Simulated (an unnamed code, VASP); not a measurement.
## Two plane-wave programs on ZrS2

Contents of INCAR:

```
PREC = Accurate
ENCUT = 500
EDIFF = 1E-6
ISMEAR = 0
SIGMA = 0.05
LREAL = False
LASPH = True
NELM = 120
ALGO = Normal
ISIF = 2
LWAVE = False
LCHARG = False
GGA = PS
NBANDS = 19
GGA_COMPAT = False
```

Contents of KPOINTS:

```
regular mesh
0
Gamma
  9 9 6
```

Contents of POSCAR:

```
ZrS2
1.0
    3.6282246054     -0.2539757224      0.0000000000
   -2.0340617302      3.2691225401      0.0000000000
    0.0000000000      0.0000000000      6.1021430595
Zr S
1 2
Direct
    0.0000000000      0.0000000000      0.0000000000
    0.3333333333      0.6666666667      0.2468067758
    0.6666666667      0.3333333333      0.7531932242
```

Input for the unnamed code:

```yaml
crystal:
  lattice:
    - [3.6282246054, -0.2539757224, 0.0]
    - [-2.0340617302, 3.2691225401, 0.0]
    - [0.0, 0.0, 6.1021430595]
  atoms:
    - { symbol: Zr, position: [0.0, 0.0, 0.0] }
    - { symbol: S, position: [0.3333333333, 0.6666666667, 0.2468067758] }
    - { symbol: S, position: [0.6666666667, 0.3333333333, 0.7531932242] }
basis:
  ecutwfc: 420
kpoints:
  mp_grid: { grid: [9, 9, 6] }
hamiltonian:
  xc: pbesol
  pseudopotentials: { kind: paw, paw: { folder: soft_1 } }
scf:
  occupations: { method: gaussian, width: 0.05 }
output:
  forces: true
  stress: true
  eigenvalues: true
```

Change from the starting cell: engineering shear strain xy -0.1400, normal strain along z +0.0367.

Alike in both runs: task single point; functional PBEsol; k mesh 9 × 9 × 6; occupations gaussian, width 0.05 eV; no spin polarisation.

|  | VASP | unnamed code |
| --- | --- | --- |
| version | VASP 6.6.1 | unnamed code |
| potentials or method | VASP PAW PBE potentials, release 64 (Zr_sv, S) | scalar-relativistic, plane waves, PAW |
| plane-wave cutoff (eV) | 500 | 420 |
| valence electrons in the cell | 24 | 24 |

```csv
,VASP,unnamed code,unnamed code less VASP
gap on the k mesh at the Fermi level (eV),0.15,0.15,0.000
least direct gap on the mesh (eV),0.69,0.68,-0.005
pressure (GPa),-1.4,-1.5,-0.03
"traceless stress, the component that is largest in VASP (GPa)",8.01,7.99,-0.016
rms of the force components (eV/Å),0.272,0.275,+0.0030
```

VASP's potentials were made for PBE, not for PBEsol, and the unnamed code warns of the same on its side. Atom by atom the forces differ by 0.007 eV/Å (rms over components).

How long it took:

|  | unnamed code | VASP |
| --- | --- | --- |
| wall time | 30 s | not given |
| run on | 1 thread | 1 core |
| processor | Arm Neoverse N1 | virtual AMD Turin |
| launch command | `dft run input.yaml --threads 1 --pin off --max-ram 2048MiB --backend cpu --events-out ev --progress --plain --runs-dir out` | `mpirun -np 1 vasp_std > vasp.out` |

Each run was timed once on a host shared with other jobs, which can slow it. A time includes anything else that the run computed. The unnamed code was a development build. These times show the scale of the cost.
